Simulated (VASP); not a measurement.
Crystal: La2O.

```
La O
1.0
     3.93228    0.00000    0.00000
     0.87769    3.92614    0.00000
     1.48894    0.18678    5.62156
La O
2 1
Direct
  0.50000 0.50000 0.50000
  0.50000 0.00000 0.00000
  0.50000 0.00000 0.50000
```

The cell was generated, and may not be a known phase.

* Program: VASP 6.6.1
* Task: relaxation of cell and atoms
* Functional: PBE
* Potentials or basis: VASP PAW PBE potentials, release 64 (La, O)
* Cutoff: 600 eV
* k mesh: 5 × 5 × 4
* Occupations: gaussian, width 0.2 eV
* Spin: no spin polarisation

At the start: pressure 12.2 GPa; volume 28.93 Å³/atom.

Question: How do energy, volume and symmetry change on relaxing?

Answer: Over 28 steps the energy falls by 854.8 meV/atom and the volume is 23.14 Å³/atom (-20.0 %); space group P-1 (No. 2, to 0.1 Å) before, Cmmm (No. 65, to 0.1 Å).

Step by step:
| step | energy change (eV) | largest force (eV/Å) | pressure (GPa) | volume (Å³) |
| --- | --- | --- | --- | --- |
| 1 | 0.0000 | 0.0000 | 12.18 | 86.79 |
| 2 | 0.0803 | 0.0000 | -10.11 | 114.61 |
| 3 | -1.0157 | 0.0000 | -3.07 | 98.72 |
| 4 | -1.0216 | 0.0000 | -2.48 | 98.00 |
| 5 | -1.0222 | 0.0000 | -2.23 | 97.69 |
| 6 | -1.1826 | 0.0000 | -1.71 | 92.93 |
| 7 | -1.4721 | 0.0000 | 3.44 | 78.70 |
| 8 | -1.5276 | 0.0000 | 2.71 | 78.37 |
| 9 | -1.5309 | 0.0000 | 2.59 | 78.12 |
| 10 | -1.5787 | 0.0000 | 0.61 | 80.04 |
| 11 | -1.5996 | 0.0000 | -1.77 | 82.69 |
| 12 | -1.6457 | 0.0000 | -1.97 | 82.72 |
| 13 | -1.7667 | 0.0000 | -2.44 | 82.61 |
| 14 | -2.0189 | 0.0000 | -3.17 | 81.52 |
| 15 | -1.7851 | 0.0000 | -2.80 | 75.59 |
| 16 | -2.1125 | 0.0000 | -3.42 | 80.44 |
| 17 | -2.1820 | 0.0000 | -3.13 | 78.91 |
| 18 | -2.2486 | 0.0000 | -2.49 | 76.55 |
| 19 | -2.1893 | 0.0000 | -0.29 | 71.55 |
| 20 | -2.2607 | 0.0000 | -1.99 | 75.18 |
| 21 | -2.3337 | 0.0000 | -1.33 | 73.75 |
| 22 | -2.4875 | 0.0000 | 1.24 | 69.42 |
| 23 | -2.2216 | 0.0000 | 12.47 | 60.64 |
| 24 | -2.5106 | 0.0000 | 2.72 | 67.63 |
| 25 | -2.5584 | 0.0000 | 0.33 | 69.15 |
| 26 | -2.5621 | 0.0000 | -0.49 | 69.75 |
| 27 | -2.5621 | 0.0000 | -0.41 | 69.71 |
| 28 | -2.5645 | 0.0000 | -0.19 | 69.43 |

Final structure:
```cif
data_structure
_symmetry_space_group_name_H-M 'P 1'
_symmetry_Int_Tables_number 1
_cell_length_a 3.6965
_cell_length_b 5.1266
_cell_length_c 5.0416
_cell_angle_alpha 89.843
_cell_angle_beta 89.913
_cell_angle_gamma 46.608
_cell_volume 69.43
loop_
_atom_site_label
_atom_site_type_symbol
_atom_site_fract_x
_atom_site_fract_y
_atom_site_fract_z
_atom_site_occupancy
La1 La 0.50000 0.50000 0.50000 1
La2 La 0.50000 0.00000 0.00000 1
O1 O 0.50000 0.00000 0.50000 1
```

Caveat: the volume moved by over 15 % at a fixed basis, so the end points are rough.

Time and hardware: the PBE cell relaxation behind this (3 atoms in its input) took 32 min of wall time on one MPI rank of Intel Xeon Platinum 8488C (Sapphire Rapids). Launch command: `mpirun -np 1 vasp_std > vasp.out`. The host was shared, so the time is rough.
